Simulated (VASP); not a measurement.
Set up this calculation in VASP 6.6.1, as the native input.

* Task: single point
* Functional: PBE
* Dispersion: D3(BJ)
* Potentials or basis: VASP PAW PBE potentials, release 64 (Ga_d, P, Si, Ge_d)
* Cutoff: 410 eV
* k mesh: 9 × 9 × 1
* Occupations: gaussian, width 0.1 eV
* Spin: no spin polarisation
* Dipole correction: yes
* Further INCAR settings: ALGO = Normal; EDIFF = 1e-06; NBANDS = 26; NELMDL = -8

The structure of GaSiGeP lies in POSCAR:

```
GaSiGeP
1.0
    3.9009298307      0.0000000000      0.0000000000
   -1.9504649153      3.3783043318      0.0000000000
    0.0000000000      0.0000000000     18.4848148532
Ga P Si Ge
1 1 1 1
Direct
    0.3333333333      0.6666666667      0.2649096283
    0.6666666667      0.3333333333      0.2434430659
    0.0000000000      1.0000000000      0.5293434060
    0.3333333333      0.6666666667      0.4975330023
```

These files were run (other wordings do the same):

INCAR

```
ALGO = Normal
DIPOL = 0.5 0.5 0.384
EDIFF = 1E-6
ENCUT = 410
GGA = PE
GGA_COMPAT = F
IDIPOL = 3
ISIF = 2
ISMEAR = 0
IVDW = 12
LASPH = T
LCHARG = F
LDIPOL = T
LREAL = F
LWAVE = F
NBANDS = 26
NELM = 120
NELMDL = -8
PREC = Accurate
SIGMA = 0.1
```

KPOINTS

```
k-points
0
Gamma
  9 9 1
```

Potentials or basis: VASP PAW PBE potentials, release 64 (Ga_d, P, Si, Ge_d).

Launch:

```bash
$ cat potpaw_PBE.64/Ga_d/POTCAR potpaw_PBE.64/P/POTCAR potpaw_PBE.64/Si/POTCAR potpaw_PBE.64/Ge_d/POTCAR > POTCAR
$ mpirun -np 1 vasp_std > vasp.out
```

Results of the run:

| Property | Result |
| --- | --- |
| Largest force | 0.138 eV/Å |
| Band gap on the k mesh | 0.09 eV |
| Dispersion energy per atom | -0.184 eV |

Caveat: semilocal functionals underestimate gaps, and a narrow one can read as zero.

It took 2 min on 1 thread of Intel Xeon 8481C (shared host), peak memory 0.35 GiB.
